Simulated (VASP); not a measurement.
# ZnS (P6_3mc) in VASP: notebook

ZnS is run at these levels: PBE; tasks: single point, relaxation of cell and atoms.

Everything below comes from runs of VASP 6.6.1. Logs are shortened: lines on timing, memory, paths and dates and some standing lists are left out, and cuts for length are marked.

## Step 1: The cell of the first run

The structure is hexagonal, space group P6_3mc (No. 186). The conventional cell has a = 3.763 Å, b = 3.763 Å, c = 6.184 Å, α = 90.00°, β = 90.00°, γ = 120.00°. Within 3.1 Å of Zn (site symmetry 3m) lie 4 S at 2.31 Å. S (site symmetry 3m) has 4 Zn at 2.31 Å within 3.1 Å.

## Step 2: Single point, PBE

INCAR reads:

```
SYSTEM = ZnS
ALGO = Normal
EDIFF = 1E-6
ENCUT = 500
GGA = PE
GGA_COMPAT = .False.
ISIF = 2
ISMEAR = 0
LASPH = .True.
LCHARG = .False.
LREAL = .False.
LWAVE = .False.
NBANDS = 26
NELM = 120
PREC = Accurate
SIGMA = 0.01
```

KPOINTS reads:

```
k-points
0
Gamma
  6 6 4
  0 0 0
```

POSCAR reads:

```
ZnS
1.0
    3.7628997309      0.0000000000      0.0000000000
   -1.8814498655      3.2587667589      0.0000000000
    0.0000000000      0.0000000000      6.1839332883
Zn S
2 2
Direct
    0.3333333333      0.6666666667      0.0056535670
    0.6666666667      0.3333333333      0.5056535670
    0.3333333333      0.6666666667      0.3793464330
    0.6666666667      0.3333333333      0.8793464330
```

Potentials or basis: VASP PAW PBE potentials, release 64 (Zn, S).

Command:

```bash
> cat potpaw_PBE.64/Zn/POTCAR potpaw_PBE.64/S/POTCAR > POTCAR
> mpirun -np 1 vasp_std > vasp.out
```

OUTCAR:

```text
SYSTEM = ZnS
   EDIFF = 1E-6
   ENCUT = 500
   GGA = PE
   ISIF = 2
   ISMEAR = 0
   LASPH = .True.
   LREAL = .False.
   NELM = 120
   PREC = Accurate

 ion  position               nearest neighbor table
   1  0.333  0.667  0.006-   4 2.31   4 2.31   4 2.31   3 2.31
   2  0.667  0.333  0.506-   3 2.31   3 2.31   3 2.31   4 2.31
   3  0.333  0.667  0.379-   2 2.31   2 2.31   2 2.31   1 2.31
   4  0.667  0.333  0.879-   1 2.31   1 2.31   1 2.31   2 2.31

  LATTYP: Found a hexagonal cell.
 ALAT       =     3.7628997309
 C/A-ratio  =     1.6433957136

  Lattice vectors:

 A1 = (   3.7628997309,   0.0000000000,   0.0000000000)
 A2 = (  -1.8814498655,   3.2587667589,   0.0000000000)
 A3 = (   0.0000000000,   0.0000000000,   6.1839332883)

Analysis of symmetry for initial positions (statically):
=====================================================================
 Subroutine PRICEL returns:
 Original cell was already a primitive cell.

 Routine SETGRP: Setting up the symmetry group for a
 hexagonal supercell.

 Subroutine GETGRP returns: Found 12 space group operations
 (whereof  6 operations were pure point group operations)
 out of a pool of 24 trial point group operations.

The static configuration has the point symmetry C_3v.
 The point group associated with its full space group is C_6v.

Analysis of symmetry for dynamics (positions and initial velocities):
=====================================================================
 Subroutine PRICEL returns:
 Original cell was already a primitive cell.

 Routine SETGRP: Setting up the symmetry group for a
 hexagonal supercell.

 Subroutine GETGRP returns: Found 12 space group operations
 (whereof  6 operations were pure point group operations)
 out of a pool of 24 trial point group operations.

The dynamic configuration has the point symmetry C_3v.
 The point group associated with its full space group is C_6v.

 Subroutine INISYM returns: Found 12 space group operations
 (whereof  6 operations are pure point group operations),
 and found     1 'primitive' translations

----------------------------------------------------------------------------------------

                                     Primitive cell

  volume of cell :      75.8299

  direct lattice vectors                    reciprocal lattice vectors
     3.762899731  0.000000000  0.000000000     0.265752497  0.153432276  0.000000000
    -1.881449866  3.258766759  0.000000000     0.000000000  0.306864552  0.000000000
     0.000000000  0.000000000  6.183933288     0.000000000  0.000000000  0.161709377

  length of vectors
     3.762899731  3.762899731  6.183933288     0.306864552  0.306864552  0.161709377

  position of ions in fractional coordinates (direct lattice)
     0.333333333  0.666666667  0.005653567
     0.666666667  0.333333333  0.505653567
     0.333333333  0.666666667  0.379346433
     0.666666667  0.333333333  0.879346433

  ion indices of the primitive-cell ions
   primitive index   ion index
                 1           1
                 2           2
                 3           3
                 4           4

----------------------------------------------------------------------------------------

 KPOINTS: k-points

Automatic generation of k-mesh.
 Grid dimensions read from file:
 generate k-points for:    6    6    4

 Generating k-lattice:

  Cartesian coordinates                     Fractional coordinates (reciprocal lattice)
     0.044292083  0.025572046  0.000000000     0.166666667 -0.000000000  0.000000000
     0.000000000  0.051144092  0.000000000     0.000000000  0.166666667  0.000000000
     0.000000000  0.000000000  0.040427344     0.000000000  0.000000000  0.250000000

  Length of vectors
     0.051144092  0.051144092  0.040427344

  Shift w.r.t. Gamma in fractional coordinates (k-lattice)
     0.000000000  0.000000000  0.000000000

 Subroutine IBZKPT returns following result:
 ===========================================

 Found     21 irreducible k-points:

 Following reciprocal coordinates:
            Coordinates               Weight
  0.000000  0.000000  0.000000      1.000000
  0.166667 -0.000000  0.000000      6.000000
  0.333333 -0.000000  0.000000      6.000000
  0.500000  0.000000  0.000000      3.000000
  0.166667  0.166667  0.000000      6.000000
  0.333333  0.166667  0.000000     12.000000
[... 13 lines left out ...]
  0.333333  0.166667  0.500000     12.000000
  0.333333  0.333333  0.500000      2.000000
   k-points           NKPTS =     21   k-points in BZ     NKDIM =     21   number of bands    NBANDS=     26
   number of dos      NEDOS =    301   number of ions     NIONS =      4
   total plane-waves  NPLWV =  37632
   dimension x,y,z NGX =    28 NGY =   28 NGZ =   48
   dimension x,y,z NGXF=    56 NGYF=   56 NGZF=   96
   ions per type =               2   2
   NGX,Y,Z   is equivalent  to a cutoff of  12.37, 12.37, 12.90 a.u.
   NGXF,Y,Z  is equivalent  to a cutoff of  24.74, 24.74, 25.81 a.u.
 SYSTEM =  ZnS
   PREC   = accura    normal or accurate (medium, high low for compatibility)
   ISTART =      0    job   : 0-new  1-cont  2-samecut
   ICHARG =      2    charge: 1-file 2-atom 10-const
   ISPIN  =      1    spin polarized calculation?
   LNONCOLLINEAR =      F non collinear calculations
   LSORBIT =      F    spin-orbit coupling
   LASPH  =      T    aspherical Exc in radial PAW
   ENCUT  =  500.0 eV  36.75 Ry    6.06 a.u.   6.86  6.86 11.27*2*pi/ulx,y,z
   NELM   =    120;   NELMIN=  2; NELMDL= -5     # of ELM steps
   EDIFF  = 0.1E-05   stopping-criterion for ELM
   LREAL  =      F    real-space projection
   EDIFFG = 0.1E-04   stopping-criterion for IOM
   NSW    =      0    number of steps for IOM
   IBRION =     -1    ionic relax: 0-MD 1-quasi-New 2-CG
   NFREE  =      0    steps in history (QN), initial steepest desc. (CG)
   ISIF   =      2    stress and relaxation
   ISYM   =      2    0-nonsym 1-usesym 2-fastsym
   POTIM  = 0.5000    time-step for ionic-motion
   TEBEG  =    0.0;   TEEND  =   0.0 temperature during run
   PSTRESS=    0.0 pullay stress
   NELECT =      36.0000    total number of electrons
   NUPDOWN=      -1.0000    fix difference up-down
   EMIN   =  10.00;   EMAX   =-10.00  energy-range for DOS
   EFERMI =   0.00;   METHOD = LEGACY
   ISMEAR =     0;   SIGMA  =   0.01  broadening in eV -4-tet -1-fermi 0-gaus
   EFERMI_NEDOS =   21; number of points for ismear=-14 and -15
   IALGO  =     38    algorithm
   IMIX   =      4    mixing-type and parameters
     AMIX     =   0.40;   BMIX     =  1.00
     AMIX_MAG =   1.60;   BMIX_MAG =  1.00
  volume/ion in A,a.u.               =      18.96       127.93
  Fermi-wavevector in a.u.,A,eV,Ry     =   1.277111  2.413390 22.191284  1.631013
  Thomas-Fermi vector in A             =   2.409729
   LORBIT       =      0    0 simple, 1 ext, 2 COOP (PROOUT), +10 PAW based schemes
   GGA     = PE    functional components
   LHFCALC =     F    Hartree Fock is set to
   AEXX    =    0.0000 exact exchange contribution
   IVDW    =     0    specifies the selected vdW correction
   LEPSILON=     F    determine dielectric tensor
   LRPA    =     F    only Hartree local field effects (RPA)
 non-spin polarized calculation
 Gauss-broadening in eV      SIGMA  =   0.01
  energy-cutoff  :      500.00
  volume of cell :       75.83
 maximum number of plane-waves:      1941
 NGX is ok and might be reduce to    28

 number of electron      36.0000009 magnetization

 Free energy of the ion-electron system (eV)
  ---------------------------------------------------
  ext. energy  EPLUGINS =         0.00000000
  ---------------------------------------------------
  free energy    TOTEN  =       -13.61188714 eV

  energy without entropy =      -13.61188714  energy(sigma->0) =      -13.61188714

 E-fermi :   2.5676     XC(G=0):  -9.8124

 val. band max:        2.5114346026   @ k =   0.0000   0.0000   0.0000
 cond. band min:       4.8710553118   @ k =   0.0000   0.0000   0.0000
 fundamental gap:      2.3596207092
 Fermi energy:         2.5675838452

 k-point     1 :       0.0000    0.0000    0.0000
  band No.  band energies     occupation
      1     -10.9456      2.00000
      2      -9.9427      2.00000
      3      -4.0090      2.00000
      4      -3.9892      2.00000
      5      -3.9892      2.00000
      6      -3.9001      2.00000
[... 18 lines left out ...]
     25      10.2223      0.00000
     26      11.9364      0.00000

 k-point     2 :       0.1667   -0.0000    0.0000
  band No.  band energies     occupation
      1     -10.7506      2.00000
      2      -9.8357      2.00000
      3      -4.0090      2.00000
      4      -3.9689      2.00000
      5      -3.9527      2.00000
      6      -3.8774      2.00000
[... 18 lines left out ...]
     25      10.8220      0.00000
     26      11.0653      0.00000

 k-point     3 :       0.3333   -0.0000    0.0000
  band No.  band energies     occupation
      1     -10.2799      2.00000
      2      -9.6435      2.00000
      3      -4.0097      2.00000
      4      -3.9100      2.00000
      5      -3.8968      2.00000
      6      -3.7459      2.00000
[... 18 lines left out ...]
     25      11.2430      0.00000
     26      12.3865      0.00000

 k-point     4 :       0.5000    0.0000    0.0000
  band No.  band energies     occupation
      1      -9.9522      2.00000
      2      -9.6036      2.00000
      3      -3.9927      2.00000
      4      -3.8798      2.00000
      5      -3.7720      2.00000
      6      -3.7344      2.00000
[... 18 lines left out ...]
     25      11.6629      0.00000
     26      14.1913      0.00000

 k-point     5 :       0.1667    0.1667    0.0000
  band No.  band energies     occupation
      1     -10.4137      2.00000
      2      -9.6854      2.00000
      3      -3.9720      2.00000
      4      -3.9435      2.00000
      5      -3.9092      2.00000
      6      -3.8238      2.00000
[... 18 lines left out ...]
     25      11.0691      0.00000
     26      11.5445      0.00000

 k-point     6 :       0.3333    0.1667    0.0000
  band No.  band energies     occupation
      1      -9.9682      2.00000
      2      -9.5956      2.00000
      3      -3.9691      2.00000
      4      -3.8669      2.00000
      5      -3.7730      2.00000
      6      -3.6984      2.00000
[... 340 lines left out ...]
 k-point    18 :       0.5000    0.0000    0.5000
  band No.  band energies     occupation
      1      -9.7675      2.00000
      2      -9.7675      2.00000
      3      -4.0141      2.00000
      4      -4.0141      2.00000
      5      -3.7748      2.00000
      6      -3.7748      2.00000
[... 18 lines left out ...]
     25      11.8723      0.00000
     26      11.8723      0.00000

 k-point    19 :       0.1667    0.1667    0.5000
  band No.  band energies     occupation
      1     -10.0657      2.00000
      2     -10.0657      2.00000
      3      -4.0004      2.00000
      4      -4.0004      2.00000
      5      -3.8621      2.00000
      6      -3.8621      2.00000
[... 18 lines left out ...]
     25      10.9325      0.00000
     26      10.9325      0.00000

 k-point    20 :       0.3333    0.1667    0.5000
  band No.  band energies     occupation
      1      -9.7729      2.00000
      2      -9.7729      2.00000
      3      -3.9562      2.00000
      4      -3.9562      2.00000
      5      -3.7901      2.00000
      6      -3.7901      2.00000
[... 18 lines left out ...]
     25      11.7104      0.00000
     26      11.7104      0.00000

 k-point    21 :       0.3333    0.3333    0.5000
  band No.  band energies     occupation
      1      -9.6723      2.00000
      2      -9.6723      2.00000
      3      -3.8710      2.00000
      4      -3.8710      2.00000
      5      -3.8245      2.00000
      6      -3.8245      2.00000
[... 18 lines left out ...]
     25      12.2736      0.00000
     26      12.2736      0.00000

------------------------ aborting loop because EDIFF is reached ----------------------------------------

  FORCE on cell =-STRESS in cart. coord.  units (eV):
  Direction    XX          YY          ZZ          XY          YZ          ZX
  --------------------------------------------------------------------------------------
  -------------------------------------------------------------------------------------
  Total        2.4480571      2.4480571      2.4344614     -0.0000000      0.0000000      0.0000000
  in kB       51.7239175     51.7239175     51.4366596     -0.0000000      0.0000000      0.0000000
  external PRESSURE =      51.6281648 kB  Pullay stress =       0.0000000 kB

 VOLUME and BASIS-vectors are now :
 -----------------------------------------------------------------------------
  energy-cutoff  :      500.00
  volume of cell :       75.83
      direct lattice vectors                 reciprocal lattice vectors
     3.762899731  0.000000000  0.000000000     0.265752497  0.153432276  0.000000000
    -1.881449866  3.258766759  0.000000000     0.000000000  0.306864552  0.000000000
     0.000000000  0.000000000  6.183933288     0.000000000  0.000000000  0.161709377

 POSITION                                       TOTAL-FORCE (eV/Angst)
 -----------------------------------------------------------------------------------
     -0.00000      2.17251      0.03496         0.000000     -0.000000     -0.000176
      1.88145      1.08626      3.12693        -0.000000      0.000000     -0.000176
     -0.00000      2.17251      2.34585         0.000000      0.000000      0.000176
      1.88145      1.08626      5.43782        -0.000000      0.000000      0.000176
 -----------------------------------------------------------------------------------
    total drift:                               -0.000001     -0.000001     -0.000900

  FREE ENERGIE OF THE ION-ELECTRON SYSTEM (eV)
  ---------------------------------------------------
  free  energy   TOTEN  =       -13.6118871404 eV

  energy  without entropy=      -13.6118871404  energy(sigma->0) =      -13.61188714
```

Run time: 35 s. Hardware: 1 thread of Intel Xeon 8481C, shared host; peak memory 0.2 GiB.

What came out:

```
Free energy            : -13.6119 eV
Pressure               : 5.2 GPa
Band gap on the k mesh : 2.36 eV
```

Caveat: the cell stands under pressure. Expect the measured gap to be larger: semilocal functionals such as PBE lack the derivative discontinuity.

## Step 3: Relaxation of cell and atoms, PBE, target pressure 5 GPa, at which the enthalpy is minimised

This run uses another cell than the first one, of 19.60 Å³/atom.

INCAR reads:

```
PREC = Accurate ; ENCUT = 500
EDIFF = 1E-7 ; ISMEAR = 0
SIGMA = 0.01 ; LREAL = False
LASPH = True ; NELM = 120
ALGO = Normal ; ISIF = 3
LWAVE = False ; LCHARG = False
GGA = PE ; IBRION = 2
NSW = 80 ; EDIFFG = -0.01
PSTRESS = 50.0 ; GGA_COMPAT = False
NELMIN = 4
```

KPOINTS reads:

```
Automatic mesh
0
Gamma
  6 6 4
```

POSCAR reads:

```
ZnS
1.0
    3.8110000000      0.0000000000      0.0000000000
   -1.9055000000      3.3004230000      0.0000000000
    0.0000000000      0.0000000000      6.2340000000
Zn S
2 2
Direct
    0.3333333333      0.6666666667      0.0000000000
    0.6666666667      0.3333333333      0.5000000000
    0.3333333333      0.6666666667      0.3850000000
    0.6666666667      0.3333333333      0.8850000000
```

Potentials or basis: VASP PAW PBE potentials, release 64 (Zn, S).

Command:

```bash
> cat potpaw_PBE.64/Zn/POTCAR potpaw_PBE.64/S/POTCAR > POTCAR
> mpirun -np 1 vasp_std > vasp.out
```

Wall time 3.5 min (1 thread of Intel Xeon 8481C, shared host); peak memory 0.21 GiB.

It converged, with:

```
Free energy                                                : -13.6169 eV
Relaxed volume                                             : 18.99 Å³/atom
Relaxed cell                                               : a = 3.766 Å, b = 3.766 Å, c = 6.185 Å, α = 90.00°, β = 90.00°, γ = 120.00°
Space group after relaxing (to 0.1 Å)                      : P6_3mc (No. 186)
Energy change on relaxing (the run minimises the enthalpy) : +8.4 meV/atom
Ionic steps                                                : 9
Pressure after relaxing                                    : 5.0 GPa
Largest force after relaxing                               : 0.007 eV/Å
Band gap on the k mesh                                     : 2.35 eV
```

Forces in eV/Å, atoms in the order of the input:
```
Zn   0.000  0.000  0.007
Zn   0.000  0.000  0.007
S    0.000  0.000 -0.007
S    0.000  0.000 -0.007
```

The path:
```
step  energy change (eV)  largest force (eV/Å)  pressure (GPa)  volume (Å³)
   1              0.0000                0.3239            2.50        78.41
   2              0.0740                0.1091            6.23        74.99
   3              0.0521                0.1621            5.49        75.63
   4              0.0379                0.0463            5.06        75.95
   5              0.0347                0.0106            4.95        76.04
   6              0.0291                0.0110            4.80        76.14
   7              0.0261                0.0102            4.71        76.21
   8              0.0396                0.0050            5.24        75.77
   9              0.0334                0.0074            5.02        75.97
```

Final structure:
```
CELL_PARAMETERS angstrom
3.76596 0.00000 0.00000
-1.88298 3.26141 0.00000
0.00000 0.00000 6.18499
ATOMIC_POSITIONS crystal
Zn 0.33333 0.66667 0.00549
Zn 0.66667 0.33333 0.50549
S 0.33333 0.66667 0.37951
S 0.66667 0.33333 0.87951
```

Levels at points of the mesh, in eV from the valence-band top:
```
           k point  band 16  band 17  band 18  band 19  band 20  band 21
(0.00, 0.00, 0.00)    -0.09     0.00     0.00     2.35     3.17     6.29
(0.50, 0.00, 0.00)    -2.36    -1.79    -0.94     3.64     4.33     5.08
(0.00, 0.00, 0.50)    -0.49    -0.49    -0.49     3.66     3.66     6.75
(0.50, 0.00, 0.50)    -1.73    -1.70    -1.70     3.55     3.55     5.20
```

Caveat: the cell is relaxed towards a set pressure, so the run minimises the enthalpy, not the energy. PBE gaps usually lie below the measured ones, often by a third to a half.
